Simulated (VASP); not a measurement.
Write the native input for VASP 6.6.1 that does the following.

```yaml
Task: density of states
Functional: PBE
Potentials_or_basis: VASP PAW PBE potentials, release 64 (Be, H)
Cutoff: 520 eV
k_mesh: 6 × 6 × 6
Occupations: gaussian, width 0.02 eV
Spin: no spin polarisation
Dipole_correction: no
k_mesh_for_the_DOS: 9 × 9 × 9
Occupations_for_the_DOS: tetrahedron
Further_INCAR_settings: ALGO = Normal; EDIFF = 1e-07; NBANDS = 20
```

BeH2:

```xyz
12
Lattice="5.1716 0.0000 0.0000 0.0000 5.1716 0.0000 0.0000 0.0000 4.0539" Properties=species:S:1:pos:R:3 pbc="T T T"
Be    1.8395    0.0101    3.1985
Be    3.3322    5.1615    1.1715
Be    5.1615    1.8395    0.1581
Be    0.0101    3.3322    2.1850
H     2.6743    0.6624    2.2426
H     2.4974    4.5092    0.2156
H     1.0547    1.1118    3.6241
H     1.1118    4.1169    2.6106
H     4.0599    1.0547    0.5837
H     4.1169    4.0599    1.5971
H     4.5092    2.6743    3.2560
H     0.6624    2.4974    1.2291
```

One way to write it, as run:

POSCAR

```
BeH2
1.0
    5.1716197956      0.0000000000      0.0000000000
    0.0000000000      5.1716197956      0.0000000000
    0.0000000000      0.0000000000      4.0538779861
Be H
4 8
Direct
    0.3556842769      0.0019518205      0.7889907077
    0.6443157231      0.9980481795      0.2889907077
    0.9980481795      0.3556842769      0.0389907077
    0.0019518205      0.6443157231      0.5389907077
    0.5171034161      0.1280819688      0.5531929211
    0.4828965839      0.8719180312      0.0531929211
    0.2039422961      0.2149735771      0.8939757213
    0.2149735771      0.7960577039      0.6439757213
    0.7850264229      0.2039422961      0.1439757213
    0.7960577039      0.7850264229      0.3939757213
    0.8719180312      0.5171034161      0.8031929211
    0.1280819688      0.4828965839      0.3031929211
```

INCAR.step1

```
ALGO = Normal ; EDIFF = 1E-7
ENCUT = 520 ; GGA = PE
ISIF = 2 ; ISMEAR = 0
LASPH = T ; LCHARG = T
LREAL = F ; LWAVE = F
NBANDS = 20 ; NELM = 100
PREC = Accurate ; SIGMA = 0.02
```

KPOINTS.step1

```
k-points
0
Gamma
  6 6 6
```

INCAR.step2

```
ALGO = Normal ; EDIFF = 1E-7
ENCUT = 520 ; GGA = PE
ICHARG = 11 ; ISIF = 2
ISMEAR = -5 ; LASPH = T
LCHARG = F ; LORBIT = 11
LREAL = F ; LWAVE = F
NBANDS = 20 ; NEDOS = 2001
NELM = 100 ; PREC = Accurate
SIGMA = 0.02
```

KPOINTS.step2

```
k-points
0
Gamma
  9 9 9
```

Potentials or basis: VASP PAW PBE potentials, release 64 (Be, H).

Launch:

```console
$ cat potpaw_PBE.64/Be/POTCAR potpaw_PBE.64/H/POTCAR > POTCAR
$ cp INCAR.step1 INCAR
$ cp KPOINTS.step1 KPOINTS
$ mpirun -np 1 vasp_std > vasp.out
$ cp INCAR.step2 INCAR
$ cp KPOINTS.step2 KPOINTS
$ mpirun -np 1 vasp_std > vasp.out
```

Results of the run:

```json
{"Valence electrons inside the program's atomic spheres": "Be 1.12; H 0.62, 0.63"}
```

Wall time 6.1 min on 1 thread of AMD EPYC 7R13 (shared host), peak memory 0.29 GiB.
